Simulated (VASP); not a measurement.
Runs of VASP 6.6.1 on HfN. The structure is that of space group Fm-3m (No. 225), or close to it. The cells are those of the table. 

| task | cell | k mesh | smearing | gap on the mesh (eV) | pressure (GPa) |
| --- | --- | --- | --- | --- | --- |
| single point | a = 3.195 Å, angles 60.0°, 2 atoms | 8 × 8 × 8 | gaussian 0.1 eV | none | (a) |
| single point | a = 3.163 Å, angles 60.0°, 2 atoms | 16 × 16 × 16 | fermi-dirac 0.15 eV | none | -2.3 |
| relaxation of cell and atoms | relaxed from a = 3.162 Å, angles 60.0°, 2 atoms | 16 × 16 × 16 | gaussian 0.1 eV | none | 0.0 |
| single point | a = 3.146 Å, angles 60.0°, 2 atoms | 16 × 16 × 16 | fermi-dirac 0.15 eV | none | 2.7 |
| single point | a = 3.140 Å, angles 60.0°, 2 atoms | 16 × 16 × 16 | fermi-dirac 0.15 eV | none | 4.8 |
| relaxation of cell and atoms | relaxed to 4 GPa from a = 3.160 Å, angles 60.0°, 2 atoms | 16 × 16 × 16 | fermi-dirac 0.15 eV | none | 4.0 |
| relaxation of cell and atoms | relaxed to -1 GPa from a = 3.160 Å, angles 60.0°, 2 atoms | 16 × 16 × 16 | fermi-dirac 0.15 eV | none | -1.0 |

Alike in all rows: level LDA; potentials or basis VASP PAW LDA potentials, release 64 (Hf_pv, N); no spin polarisation; cutoff (eV) 600.

Task: Estimate the missing entries.

Result: (a) -10.4.

Caveats: spin-orbit coupling is left out, which moves the levels of the heavy elements; an odd number of electrons without spin polarisation forces a metal; a magnetic or distorted state may lie lower; the cell is relaxed towards a set pressure, so the run minimises the enthalpy, not the energy (at least some runs); the cell stands under tension (at least some runs); the cell stands under pressure (at least some runs).

A k mesh can miss the band edges, and the runs leave out spin-orbit coupling on Hf.

A gap of «none» marks levels without a gap at the run's occupations.

Wall-clock times with 2 atoms in the input: LDA single point (4 runs), 9.6 s to 1.8 min each; LDA cell relaxation (3 runs), 2.3 to 3 min each. They ran on one MPI rank of Intel Xeon (Emerald Rapids) or Intel Xeon 8481C. Launch command: `mpirun -np 1 vasp_std > vasp.out`. The times give a sense of scale, and aren't a controlled comparison. The hosts were shared with other jobs.
